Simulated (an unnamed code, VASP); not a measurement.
## One calculation of Ta4O, two programs

File INCAR:

```
SYSTEM = Ta4O
PREC = Accurate
ENCUT = 600
EDIFF = 1E-6
ISMEAR = 0
SIGMA = 0.1
LREAL = .FALSE.
LASPH = .TRUE.
NELM = 80
ALGO = Normal
ISIF = 3
LWAVE = .FALSE.
LCHARG = .FALSE.
GGA = PE
IBRION = 2
NSW = 100
EDIFFG = -0.01
```

KPOINTS

```
regular mesh
0
G
  12 12 10
  0 0 0
```

Contents of POSCAR:

```
Ta4O
1.0
    5.6795611251      0.0000000000      0.0000000000
   -2.8397805625      4.9186442166      0.0000000000
    0.0000000000      0.0000000000      3.8206828872
Ta O
4 1
Direct
    0.5000000000      0.0000000000      0.5000000000
    0.0000000000      0.5000000000      0.5000000000
    0.5000000000      0.5000000000      0.5000000000
    0.0000000000      0.0000000000      0.5000000000
    0.0000000000      0.0000000000      0.0000000000
```

Input for the unnamed code:

```yaml
crystal:
  lattice:
    - [5.6795611251, 0.0, 0.0]
    - [-2.8397805625, 4.9186442166, 0.0]
    - [0.0, 0.0, 3.8206828872]
  atoms:
    - { symbol: Ta, position: [0.5, 0.0, 0.5] }
    - { symbol: Ta, position: [0.0, 0.5, 0.5] }
    - { symbol: Ta, position: [0.5, 0.5, 0.5] }
    - { symbol: Ta, position: [0.0, 0.0, 0.5] }
    - { symbol: O, position: [0.0, 0.0, 0.0] }
basis:
  ecutwfc: 420
kpoints:
  mp_grid: { grid: [12, 12, 10] }
hamiltonian:
  xc: pbe
scf:
  occupations: { method: gaussian, width: 0.1 }
output:
  forces: true
  stress: true
  eigenvalues: true
relax:
  adjacent_minimum: "off"
  f_tol: 0.01
  max_steps: 80
  cell: { stress_tol: 0.05 }
```

Alike in both runs: task relaxation of cell and atoms; functional PBE; k mesh 12 × 12 × 10; occupations gaussian, width 0.1 eV; no spin polarisation.

|  | VASP | unnamed code |
| --- | --- | --- |
| version | VASP 6.6.1 | unnamed code |
| potentials or method | VASP PAW PBE potentials, release 64 (Ta_pv, O) | scalar-relativistic, plane waves, PAW |
| plane-wave cutoff (eV) | 600 | 420 |
| valence electrons in the cell | 50 | 58 |

|  | VASP | unnamed code | unnamed code less VASP |
| --- | --- | --- | --- |
| gap on the k mesh at the Fermi level, each at its own relaxed structure (eV) | none | none | - |
| relaxed volume (Å³/atom) | 21.22 | 21.20 | -0.019 |
| relaxed length of the cell vector where the two differ most in proportion (Å) | 3.835 | 3.829 | -0.0061 |

A gap of «none» marks a metal or a gap that the smearing closes. VASP's potentials hold 50 valence electrons a cell and the unnamed code's 58, so a difference there can come from the potentials and not from the codes.

Neither program's run includes spin-orbit coupling.

Cost of the runs:

|  | unnamed code | VASP |
| --- | --- | --- |
| wall time | 49 s | not given |
| run on | 1 thread | 1 core |
| processor | AMD EPYC 9R45 (Zen 5) | AMD EPYC 9R45 (Zen 5) |
| launch command | `dft run input.yaml --threads 1 --pin off --max-ram 2560MiB --backend cpu --events-out ev --progress --plain --runs-dir out` | `mpirun -np 1 vasp_std > vasp.out` |

Each run was timed once on a shared host, so it is rough. The unnamed code's time covers its whole relaxation, of 6 steps. The unnamed code was a development build. These times show the scale of the cost.
